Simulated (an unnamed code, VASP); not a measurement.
**ZrN: VASP beside the unnamed code**

```
CELL_PARAMETERS angstrom
0.00000 2.30000 2.30000
2.30000 0.00000 2.30000
2.30000 2.30000 0.00000
ATOMIC_POSITIONS crystal
Zr 0.50000 0.50000 0.50000
N 0.00000 0.00000 0.00000
```

Alike in both runs: task single point; functional PBE; k mesh 11 × 11 × 11; no spin polarisation.

|  | VASP | unnamed code |
| --- | --- | --- |
| version | VASP 6.6.1 | unnamed code |
| potentials or method | VASP PAW PBE potentials, release 64 (Zr_sv, N), cutoff 600 eV | plane waves, PAW |
| occupations | methfessel-paxton of order 1, width 0.05 eV | cold, width 0.05 eV |
| valence electrons in the cell | 17 | 17 |

VASP gave:

```
pressure (GPa) : -0.7
```

What did the unnamed code give for the same quantities?

Pressure (GPa): -0.8.

The unnamed code's warnings: stress scf threshold loose.
